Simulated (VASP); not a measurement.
Wanted: the native input for a VASP 6.6.1 run.

- Task: single point
- Functional: PBE
- Potentials or basis: VASP PAW PBE potentials, release 64 (Mg, Si, N)
- Cutoff: 520 eV
- k mesh: 14 × 14 × 4
- Occupations: gaussian, width 0.1 eV
- Spin: no spin polarisation
- Dipole correction: no
- Further INCAR settings: ALGO = Normal; EDIFF = 1e-06; NBANDS = 18

The structure of Mg3Si2N lies in POSCAR:

```
Mg3Si2N
1.0
    2.8147849757      0.0000000000      0.0000000000
    0.0000000000      2.8147849757      0.0000000000
    0.0000000000      0.0000000000     11.1046908040
Mg Si N
3 2 1
Direct
    0.0000000000      0.0000000000      0.0000000000
    0.0000000000      0.0000000000      0.6105383322
    0.0000000000      0.0000000000      0.3894616678
    0.5000000000      0.5000000000      0.8132009578
    0.5000000000      0.5000000000      0.1867990422
    0.5000000000      0.5000000000      0.5000000000
```

The cell was generated, and may not be a known phase.

These files were run (other wordings do the same):

INCAR

```
ALGO = Normal
EDIFF = 1E-6
ENCUT = 520
GGA = PE
ISIF = 2
ISMEAR = 0
LASPH = T
LCHARG = T
LELF = T
LREAL = F
LVHAR = T
LWAVE = F
NBANDS = 18
NELM = 80
PREC = Accurate
SIGMA = 0.1
```

KPOINTS

```
k-points
0
Gamma
  14 14 4
```

Potentials or basis: VASP PAW PBE potentials, release 64 (Mg, Si, N).

The run is started by

```console
$ cat potpaw_PBE.64/Mg/POTCAR potpaw_PBE.64/Si/POTCAR potpaw_PBE.64/N/POTCAR > POTCAR
$ mpirun -np 1 vasp_std > vasp.out
```

Results of the run:

```
Pressure               : -0.2 GPa
Largest force          : 0.008 eV/Å
Band gap on the k mesh : zero (an odd number of electrons rules out a gap without spin polarisation)
```

Caveat: an odd number of electrons without spin polarisation forces a metal; a magnetic or distorted state may lie lower.

Run time: 100 s on 1 thread of AMD EPYC 9R45 96-Core Processor (Zen 5) (shared host), peak memory 0.3 GiB.
